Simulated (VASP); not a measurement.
# InP (F-43m) in VASP: single point with LDA

Aim: the single point of InP with LDA.

Everything below comes from runs of VASP 6.6.1. Logs are shortened: lines on timing, memory, paths and dates and some standing lists are left out, and cuts for length are marked.

## Step 1: The cell of the first run

The structure is cubic, space group F-43m (No. 216). Conventional cell: a = 5.827 Å, b = 5.827 Å, c = 5.827 Å, α = 90.00°, β = 90.00°, γ = 90.00°. In (site symmetry -43m) has 4 P at 2.52 Å within 3.3 Å. Within 3.3 Å of P (site symmetry -43m) lie 4 In at 2.52 Å.

## Step 2: Single point, LDA

INCAR reads:

```
PREC = Accurate
ENCUT = 500
EDIFF = 1E-6
ISMEAR = 0
SIGMA = 0.02
LREAL = F
LASPH = T
NELM = 120
ALGO = Normal
ISIF = 2
LWAVE = F
LCHARG = T
GGA = CA
LELF = T
LVHAR = T
NBANDS = 16
GGA_COMPAT = F
```

KPOINTS reads:

```
Automatic mesh
0
Gamma
  10 10 10
```

POSCAR reads:

```
InP
1.0
    0.0000000000      2.9134252788      2.9134252788
    2.9134252788      0.0000000000      2.9134252788
    2.9134252788      2.9134252788      0.0000000000
In P
1 1
Direct
    0.0000000000      0.0000000000      0.0000000000
    0.2500000000      0.2500000000      0.2500000000
```

Potentials or basis: VASP PAW LDA potentials, release 64 (In_d, P).

Run with:

```
$ cat potpaw_LDA.64/In_d/POTCAR potpaw_LDA.64/P/POTCAR > POTCAR
$ mpirun -np 1 vasp_std > vasp.out
```

OUTCAR:

```text
PREC = Accurate
   ENCUT = 500
   EDIFF = 1E-6
   ISMEAR = 0
   LREAL = F
   LASPH = T
   NELM = 120
   ISIF = 2
   GGA = CA

 ion  position               nearest neighbor table
   1  0.000  0.000  0.000-   2 2.52   2 2.52   2 2.52   2 2.52
   2  0.250  0.250  0.250-   1 2.52   1 2.52   1 2.52   1 2.52

  LATTYP: Found a face centered cubic cell.
 ALAT       =     5.8268505576

  Lattice vectors:

 A1 = (   0.0000000000,   2.9134252788,   2.9134252788)
 A2 = (   2.9134252788,   0.0000000000,   2.9134252788)
 A3 = (   2.9134252788,   2.9134252788,   0.0000000000)

Analysis of symmetry for initial positions (statically):
=====================================================================
 Subroutine PRICEL returns:
 Original cell was already a primitive cell.

 Routine SETGRP: Setting up the symmetry group for a
 face centered cubic supercell.

 Subroutine GETGRP returns: Found 24 space group operations
 (whereof 24 operations were pure point group operations)
 out of a pool of 48 trial point group operations.

The static configuration has the point symmetry T_d .

Analysis of symmetry for dynamics (positions and initial velocities):
=====================================================================
 Subroutine PRICEL returns:
 Original cell was already a primitive cell.

 Routine SETGRP: Setting up the symmetry group for a
 face centered cubic supercell.

 Subroutine GETGRP returns: Found 24 space group operations
 (whereof 24 operations were pure point group operations)
 out of a pool of 48 trial point group operations.

The dynamic configuration has the point symmetry T_d .

 Subroutine INISYM returns: Found 24 space group operations
 (whereof 24 operations are pure point group operations),
 and found     1 'primitive' translations

----------------------------------------------------------------------------------------

                                     Primitive cell

  volume of cell :      49.4586

  direct lattice vectors                    reciprocal lattice vectors
     0.000000000  2.913425279  2.913425279    -0.171619298  0.171619298  0.171619298
     2.913425279  0.000000000  2.913425279     0.171619298 -0.171619298  0.171619298
     2.913425279  2.913425279  0.000000000     0.171619298  0.171619298 -0.171619298

  length of vectors
[... 74 lines left out ...]
   ISTART =      0    job   : 0-new  1-cont  2-samecut
   ICHARG =      2    charge: 1-file 2-atom 10-const
   ISPIN  =      1    spin polarized calculation?
   LNONCOLLINEAR =      F non collinear calculations
   LSORBIT =      F    spin-orbit coupling
   LASPH  =      T    aspherical Exc in radial PAW
   ENCUT  =  500.0 eV  36.75 Ry    6.06 a.u.   7.51  7.51  7.51*2*pi/ulx,y,z
   NELM   =    120;   NELMIN=  2; NELMDL= -5     # of ELM steps
   EDIFF  = 0.1E-05   stopping-criterion for ELM
   LREAL  =      F    real-space projection
   EDIFFG = 0.1E-04   stopping-criterion for IOM
   NSW    =      0    number of steps for IOM
   IBRION =     -1    ionic relax: 0-MD 1-quasi-New 2-CG
   NFREE  =      0    steps in history (QN), initial steepest desc. (CG)
   ISIF   =      2    stress and relaxation
   ISYM   =      2    0-nonsym 1-usesym 2-fastsym
   POTIM  = 0.5000    time-step for ionic-motion
   TEBEG  =    0.0;   TEEND  =   0.0 temperature during run
   PSTRESS=    0.0 pullay stress
   NELECT =      18.0000    total number of electrons
   NUPDOWN=      -1.0000    fix difference up-down
   EMIN   =  10.00;   EMAX   =-10.00  energy-range for DOS
   EFERMI =   0.00;   METHOD = LEGACY
   ISMEAR =     0;   SIGMA  =   0.02  broadening in eV -4-tet -1-fermi 0-gaus
   EFERMI_NEDOS =   21; number of points for ismear=-14 and -15
   IALGO  =     38    algorithm
   IMIX   =      4    mixing-type and parameters
     AMIX     =   0.40;   BMIX     =  1.00
     AMIX_MAG =   1.60;   BMIX_MAG =  1.00
  volume/ion in A,a.u.               =      24.73       166.88
  Fermi-wavevector in a.u.,A,eV,Ry     =   1.168831  2.208771 18.587821  1.366166
  Thomas-Fermi vector in A             =   2.305312
   LORBIT       =      0    0 simple, 1 ext, 2 COOP (PROOUT), +10 PAW based schemes
   GGA     = CA    functional components
   LHFCALC =     F    Hartree Fock is set to
   AEXX    =    0.0000 exact exchange contribution
   IVDW    =     0    specifies the selected vdW correction
   LEPSILON=     F    determine dielectric tensor
   LRPA    =     F    only Hartree local field effects (RPA)
 non-spin polarized calculation
 Gauss-broadening in eV      SIGMA  =   0.02
  energy-cutoff  :      500.00
  volume of cell :       49.46
 maximum number of plane-waves:      1279
   NGX = 15   NGY = 15   NGZ = 15

 number of electron      18.0000011 magnetization

 Free energy of the ion-electron system (eV)
  ---------------------------------------------------
  ext. energy  EPLUGINS =         0.00000000
  ---------------------------------------------------
  free energy    TOTEN  =        -9.67415595 eV

  energy without entropy =       -9.67415595  energy(sigma->0) =       -9.67415595

 E-fermi :   5.3053     XC(G=0):  -9.6867

 val. band max:        5.2036370766   @ k =   0.0000   0.0000   0.0000
 cond. band min:       5.8096697740   @ k =   0.0000   0.0000   0.0000
 fundamental gap:      0.6060326975
 Fermi energy:         5.3052685649

 k-point     1 :       0.0000    0.0000    0.0000
  band No.  band energies     occupation
      1      -9.0203      2.00000
      2      -9.0203      2.00000
      3      -9.0203      2.00000
      4      -8.8563      2.00000
      5      -8.8563      2.00000
      6      -6.4637      2.00000
[... 433 lines left out ...]
      3      -8.9344      2.00000
      4      -8.8955      2.00000
      5      -8.8276      2.00000
      6      -4.7215      2.00000
[... 8 lines left out ...]
     15      15.8392      0.00000
     16      17.9083      0.00000

 [... further k-points ...]
[... 5 lines left out ...]
  --------------------------------------------------------------------------------------
  -------------------------------------------------------------------------------------
  Total        0.0058708      0.0058708      0.0058708      0.0000000     -0.0000000      0.0000000
  in kB        0.1901822      0.1901822      0.1901822      0.0000000     -0.0000000      0.0000000
  external PRESSURE =       0.1901822 kB  Pullay stress =       0.0000000 kB

 VOLUME and BASIS-vectors are now :
 -----------------------------------------------------------------------------
  energy-cutoff  :      500.00
  volume of cell :       49.46
      direct lattice vectors                 reciprocal lattice vectors
     0.000000000  2.913425279  2.913425279    -0.171619298  0.171619298  0.171619298
     2.913425279  0.000000000  2.913425279     0.171619298 -0.171619298  0.171619298
     2.913425279  2.913425279  0.000000000     0.171619298  0.171619298 -0.171619298

 POSITION                                       TOTAL-FORCE (eV/Angst)
 -----------------------------------------------------------------------------------
      0.00000      0.00000      0.00000        -0.000000     -0.000000     -0.000000
      1.45671      1.45671      1.45671         0.000000      0.000000      0.000000
 -----------------------------------------------------------------------------------
    total drift:                               -0.000000     -0.000000     -0.000000

  FREE ENERGIE OF THE ION-ELECTRON SYSTEM (eV)
  ---------------------------------------------------
  free  energy   TOTEN  =        -9.6741559521 eV

  energy  without entropy=       -9.6741559521  energy(sigma->0) =       -9.67415595
```

OSZICAR:

```text
N       E                     dE             d eps       ncg     rms          rms(c)
DAV:   1     0.110290169166E+03    0.11029E+03   -0.83074E+03  1512   0.125E+03
DAV:   2    -0.269964632101E+01   -0.11299E+03   -0.10791E+03  1680   0.294E+02
DAV:   3    -0.991615540099E+01   -0.72165E+01   -0.71877E+01  1992   0.735E+01
DAV:   4    -0.101075683303E+02   -0.19141E+00   -0.19136E+00  1880   0.130E+01
DAV:   5    -0.101176346379E+02   -0.10066E-01   -0.10066E-01  2288   0.255E+00    0.599E+00
DAV:   6    -0.972302308797E+01    0.39461E+00   -0.58510E-01  2408   0.128E+01    0.355E+00
DAV:   7    -0.967957279278E+01    0.43450E-01   -0.14201E-01  2160   0.308E+00    0.119E+00
DAV:   8    -0.967432930784E+01    0.52435E-02   -0.13448E-02  1920   0.133E+00    0.380E-01
DAV:   9    -0.967412786544E+01    0.20144E-03   -0.10142E-03  2064   0.332E-01    0.181E-01
DAV:  10    -0.967415487841E+01   -0.27013E-04   -0.15654E-04  2256   0.180E-01    0.102E-01
DAV:  11    -0.967415827901E+01   -0.34006E-05   -0.35385E-05  2296   0.919E-02    0.623E-02
DAV:  12    -0.967415594297E+01    0.23360E-05   -0.50293E-06  1808   0.158E-02    0.996E-03
DAV:  13    -0.967415595211E+01   -0.91313E-08   -0.49931E-07  1136   0.399E-03
   1 F= -.96741560E+01 E0= -.96741560E+01  d E =-.206539E-15
```

stdout:

```text
POSCAR found type information on POSCAR InP
 POSCAR found :  2 types and       2 ions
 scaLAPACK will be used
 LDA part: xc-table for (Slater(with rela. corr.)+CA(PZ))
 , standard interpolation
 POSCAR, INCAR and KPOINTS ok, starting setup
 FFT: planning ... GRIDC
 FFT: planning ... GRID_SOFT
 FFT: planning ... GRID
 WAVECAR not read
 entering main loop
```

Run time: 60 s. Hardware: 1 thread of Intel Xeon 8481C, shared host; peak memory 0.17 GiB.

Results:

- Free energy: -9.6742 eV
- Pressure: 0.0 GPa
- Band gap on the k mesh: 0.61 eV

Caveat: semilocal functionals underestimate gaps, and a narrow one can read as zero; spin-orbit coupling is left out, which moves the levels of the heavy elements.
